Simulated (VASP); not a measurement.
# Pd (Im-3m) in VASP: single point with LDA

Aim: the single point of Pd with LDA.

Everything below comes from runs of VASP 6.6.1. Logs are shortened: lines on timing, memory, paths and dates and some standing lists are left out, and cuts for length are marked.

**1. The cell of the first run**

Symmetry: Im-3m, No. 229, cubic system. Conventional cell: a = 3.057 Å, b = 3.057 Å, c = 3.057 Å, α = 90.00°, β = 90.00°, γ = 90.00°. Within 3.5 Å of Pd (site symmetry m-3m) lie 14 Pd at 2.65 to 3.06 Å.

This isn't the form of Pd at room conditions, which is fcc.

**2. Single point, LDA**

Input file INCAR:

```
SYSTEM = Pd
PREC = Accurate
ENCUT = 500
EDIFF = 1E-6
ISMEAR = -1
SIGMA = 0.1
LREAL = .False.
LASPH = .True.
NELM = 120
ALGO = Normal
ISIF = 2
LWAVE = .False.
LCHARG = .True.
GGA = CA
LELF = .True.
LVHAR = .True.
NBANDS = 11
GGA_COMPAT = .False.
```

Input file KPOINTS:

```
regular mesh
0
Gamma
  14 14 14
  0 0 0
```

Input file POSCAR:

```
Pd
1.0
   -1.5283962675      1.5283962675      1.5283962675
    1.5283962675     -1.5283962675      1.5283962675
    1.5283962675      1.5283962675     -1.5283962675
Pd
1
Direct
    0.0000000000      0.0000000000      0.0000000000
```

Potentials or basis: VASP PAW LDA potentials, release 64 (Pd).

Started as:

```console
$ cat potpaw_LDA.64/Pd/POTCAR > POTCAR
$ mpirun -np 1 vasp_std > vasp.out
```

OUTCAR:

```text
SYSTEM = Pd
   PREC = Accurate
   ENCUT = 500
   EDIFF = 1E-6
   ISMEAR = -1
   LREAL = .False.
   LASPH = .True.
   NELM = 120
   ISIF = 2
   GGA = CA

 ion  position               nearest neighbor table
   1  0.000  0.000  0.000-

  LATTYP: Found a body centered cubic cell.
 ALAT       =     3.0567925350

  Lattice vectors:

 A1 = (  -1.5283962675,   1.5283962675,   1.5283962675)
 A2 = (   1.5283962675,  -1.5283962675,   1.5283962675)
 A3 = (   1.5283962675,   1.5283962675,  -1.5283962675)

Analysis of symmetry for initial positions (statically):
=====================================================================
 Subroutine PRICEL returns:
 Original cell was already a primitive cell.

 Routine SETGRP: Setting up the symmetry group for a
 body centered cubic supercell.

 Subroutine GETGRP returns: Found 48 space group operations
 (whereof 48 operations were pure point group operations)
 out of a pool of 48 trial point group operations.

The static configuration has the point symmetry O_h .

Analysis of symmetry for dynamics (positions and initial velocities):
=====================================================================
 Subroutine PRICEL returns:
 Original cell was already a primitive cell.

 Routine SETGRP: Setting up the symmetry group for a
 body centered cubic supercell.

 Subroutine GETGRP returns: Found 48 space group operations
 (whereof 48 operations were pure point group operations)
 out of a pool of 48 trial point group operations.

The dynamic configuration has the point symmetry O_h .

 Subroutine INISYM returns: Found 48 space group operations
 (whereof 48 operations are pure point group operations),
 and found     1 'primitive' translations

----------------------------------------------------------------------------------------

                                     Primitive cell

  volume of cell :      14.2813

  direct lattice vectors                    reciprocal lattice vectors
    -1.528396268  1.528396268  1.528396268     0.000000000  0.327140291  0.327140291
     1.528396268 -1.528396268  1.528396268     0.327140291  0.000000000  0.327140291
     1.528396268  1.528396268 -1.528396268     0.327140291  0.327140291  0.000000000

  length of vectors
     2.647259989  2.647259989  2.647259989     0.462646237  0.462646237  0.462646237

  position of ions in fractional coordinates (direct lattice)
     0.000000000  0.000000000  0.000000000

  ion indices of the primitive-cell ions
   primitive index   ion index
                 1           1

----------------------------------------------------------------------------------------

 KPOINTS: regular mesh

Automatic generation of k-mesh.
 Grid dimensions read from file:
 generate k-points for:   14   14   14

 Generating k-lattice:

  Cartesian coordinates                     Fractional coordinates (reciprocal lattice)
     0.000000000  0.023367164  0.023367164     0.071428571  0.000000000  0.000000000
     0.023367164  0.000000000  0.023367164     0.000000000  0.071428571  0.000000000
     0.023367164  0.023367164  0.000000000     0.000000000  0.000000000  0.071428571

  Length of vectors
     0.033046160  0.033046160  0.033046160

  Shift w.r.t. Gamma in fractional coordinates (k-lattice)
     0.000000000  0.000000000  0.000000000

 Subroutine IBZKPT returns following result:
 ===========================================

 Found    104 irreducible k-points:

 Following reciprocal coordinates:
            Coordinates               Weight
  0.000000  0.000000  0.000000      1.000000
  0.071429  0.000000  0.000000     12.000000
  0.142857  0.000000  0.000000     12.000000
  0.214286  0.000000  0.000000     12.000000
  0.285714  0.000000  0.000000     12.000000
  0.357143  0.000000  0.000000     12.000000
[... 16 lines left out ...]
  0.285714  0.285714  0.000000     24.000000
  0.357143  0.285714  0.000000     24.000000
 [... further k-points ...]
   k-points           NKPTS =    104   k-points in BZ     NKDIM =    104   number of bands    NBANDS=     11
   number of dos      NEDOS =    301   number of ions     NIONS =      1
   total plane-waves  NPLWV =   8000
   dimension x,y,z NGX =    20 NGY =   20 NGZ =   20
   dimension x,y,z NGXF=    40 NGYF=   40 NGZF=   40
   ions per type =               1
   NGX,Y,Z   is equivalent  to a cutoff of  12.56, 12.56, 12.56 a.u.
   NGXF,Y,Z  is equivalent  to a cutoff of  25.12, 25.12, 25.12 a.u.
 SYSTEM =  Pd
   PREC   = accura    normal or accurate (medium, high low for compatibility)
   ISTART =      0    job   : 0-new  1-cont  2-samecut
   ICHARG =      2    charge: 1-file 2-atom 10-const
   ISPIN  =      1    spin polarized calculation?
   LNONCOLLINEAR =      F non collinear calculations
   LSORBIT =      F    spin-orbit coupling
   LASPH  =      T    aspherical Exc in radial PAW
   ENCUT  =  500.0 eV  36.75 Ry    6.06 a.u.   4.83  4.83  4.83*2*pi/ulx,y,z
   NELM   =    120;   NELMIN=  2; NELMDL= -5     # of ELM steps
   EDIFF  = 0.1E-05   stopping-criterion for ELM
   LREAL  =      F    real-space projection
   EDIFFG = 0.1E-04   stopping-criterion for IOM
   NSW    =      0    number of steps for IOM
   IBRION =     -1    ionic relax: 0-MD 1-quasi-New 2-CG
   NFREE  =      0    steps in history (QN), initial steepest desc. (CG)
   ISIF   =      2    stress and relaxation
   ISYM   =      2    0-nonsym 1-usesym 2-fastsym
   POTIM  = 0.5000    time-step for ionic-motion
   TEBEG  =    0.0;   TEEND  =   0.0 temperature during run
   PSTRESS=    0.0 pullay stress
   NELECT =      10.0000    total number of electrons
   NUPDOWN=      -1.0000    fix difference up-down
   EMIN   =  10.00;   EMAX   =-10.00  energy-range for DOS
   EFERMI =   0.00;   METHOD = LEGACY
   ISMEAR =    -1;   SIGMA  =   0.10  broadening in eV -4-tet -1-fermi 0-gaus
   EFERMI_NEDOS =   21; number of points for ismear=-14 and -15
   IALGO  =     38    algorithm
   IMIX   =      4    mixing-type and parameters
     AMIX     =   0.40;   BMIX     =  1.00
     AMIX_MAG =   1.60;   BMIX_MAG =  1.00
  volume/ion in A,a.u.               =      14.28        96.38
  Fermi-wavevector in a.u.,A,eV,Ry     =   1.453736  2.747163 28.753848  2.113348
  Thomas-Fermi vector in A             =   2.570968
   LORBIT       =      0    0 simple, 1 ext, 2 COOP (PROOUT), +10 PAW based schemes
   GGA     = CA    functional components
   LHFCALC =     F    Hartree Fock is set to
   AEXX    =    0.0000 exact exchange contribution
   IVDW    =     0    specifies the selected vdW correction
   LEPSILON=     F    determine dielectric tensor
   LRPA    =     F    only Hartree local field effects (RPA)
 non-spin polarized calculation
  energy-cutoff  :      500.00
  volume of cell :       14.28
 maximum number of plane-waves:       376
   NGX =  9   NGY =  9   NGZ =  9

 number of electron      10.0000000 magnetization

 number of electron       9.9999995 magnetization

 Free energy of the ion-electron system (eV)
  ---------------------------------------------------
  ext. energy  EPLUGINS =         0.00000000
  ---------------------------------------------------
  free energy    TOTEN  =        -6.45228735 eV

  energy without entropy =       -6.40967457  energy(sigma->0) =       -6.43098096

 E-fermi :  10.1333     XC(G=0): -13.7116

 val. band max:       10.1324989275   @ k =   0.5000   0.5000   0.4286
 cond. band min:      10.1344390391   @ k =  -0.4286  -0.4286   0.0714
 fundamental gap:      0.0019401116
 Fermi energy:        10.1333221543

 k-point     1 :       0.0000    0.0000    0.0000
  band No.  band energies     occupation
      1       2.6705      2.00000
      2       7.0032      2.00000
      3       7.0032      2.00000
      4       7.0032      2.00000
      5       9.1465      1.99990
      6       9.1465      1.99990
      7      29.5268      0.00000
      8      29.5268      0.00000
      9      29.5268      0.00000
     10      35.9512      0.00000
     11      38.5618      0.00000

 k-point     2 :       0.0714    0.0000    0.0000
  band No.  band energies     occupation
      1       2.8720      2.00000
      2       6.9320      2.00000
      3       7.0053      2.00000
      4       7.1513      2.00000
      5       9.0621      1.99996
      6       9.1517      1.99989
      7      29.4614      0.00000
      8      29.5685      0.00000
      9      29.7838      0.00000
     10      35.9301      0.00000
     11      36.8249      0.00000

 k-point     3 :       0.1429    0.0000    0.0000
  band No.  band energies     occupation
      1       3.4361      2.00000
      2       6.7375      2.00000
      3       7.0081      2.00000
      4       7.5817      2.00000
      5       8.8883      1.99999
      6       9.1705      1.99987
      7      28.8891      0.00000
      8      29.4338      0.00000
      9      30.5138      0.00000
     10      35.3970      0.00000
     11      35.6449      0.00000

 k-point     4 :       0.2143    0.0000    0.0000
  band No.  band energies     occupation
      1       4.1858      2.00000
      2       6.4686      2.00000
      3       7.0995      2.00000
      4       8.2498      2.00000
      5       8.7870      2.00000
      6       9.2082      1.99981
      7      27.1645      0.00000
      8      28.6420      0.00000
      9      31.5959      0.00000
     10      34.6002      0.00000
     11      35.1178      0.00000
[... 239 lines left out ...]
 k-point    22 :       0.3571    0.2143    0.0000
  band No.  band energies     occupation
      1       5.3036      2.00000
      2       6.0755      2.00000
      3       7.6202      2.00000
      4       9.0391      1.99996
      5       9.6843      1.97782
      6      14.9605      0.00000
      7      18.7350      0.00000
      8      22.2450      0.00000
      9      27.6568      0.00000
     10      34.0949      0.00000
     11      35.8198      0.00000

 k-point    23 :       0.2857    0.2857    0.0000
  band No.  band energies     occupation
      1       5.4792      2.00000
      2       6.3029      2.00000
      3       7.1461      2.00000
      4       9.0797      1.99995
      5       9.5628      1.99336
      6      15.3229      0.00000
      7      19.9671      0.00000
      8      20.4844      0.00000
      9      27.9836      0.00000
     10      33.7055      0.00000
     11      35.6518      0.00000

 k-point    24 :       0.3571    0.2857    0.0000
  band No.  band energies     occupation
      1       5.4941      2.00000
      2       6.4194      2.00000
      3       7.0277      2.00000
      4       9.2175      1.99979
      5       9.5011      1.99642
      6      16.9918      0.00000
      7      18.4243      0.00000
      8      19.9040      0.00000
      9      27.9985      0.00000
     10      34.1907      0.00000
     11      34.9499      0.00000

 [... further k-points ...]
[... 5 lines left out ...]
  --------------------------------------------------------------------------------------
  -------------------------------------------------------------------------------------
  Total        0.0242100      0.0242100      0.0242100      0.0000000     -0.0000000      0.0000000
  in kB        2.7160480      2.7160480      2.7160480      0.0000000     -0.0000000      0.0000000
  external PRESSURE =       2.7160480 kB  Pullay stress =       0.0000000 kB

 VOLUME and BASIS-vectors are now :
 -----------------------------------------------------------------------------
  energy-cutoff  :      500.00
  volume of cell :       14.28
      direct lattice vectors                 reciprocal lattice vectors
    -1.528396268  1.528396268  1.528396268     0.000000000  0.327140291  0.327140291
     1.528396268 -1.528396268  1.528396268     0.327140291  0.000000000  0.327140291
     1.528396268  1.528396268 -1.528396268     0.327140291  0.327140291  0.000000000

 POSITION                                       TOTAL-FORCE (eV/Angst)
 -----------------------------------------------------------------------------------
      0.00000      0.00000      0.00000        -0.000000      0.000000     -0.000000
 -----------------------------------------------------------------------------------
    total drift:                                0.000000     -0.000000      0.000000

  FREE ENERGIE OF THE ION-ELECTRON SYSTEM (eV)
  ---------------------------------------------------
  free  energy   TOTEN  =        -6.4522873459 eV

  energy  without entropy=       -6.4096745698  energy(sigma->0) =       -6.43098096
```

Wall time 8.3 s (1 thread of Intel Xeon 8481C, shared host); peak memory 0.13 GiB.

Results:

```yaml
Free_energy: -6.4523 eV
Pressure: 0.3 GPa
Band_gap_on_the_k_mesh: zero (bands 5 and 6 overlap by 1.79 eV)
```
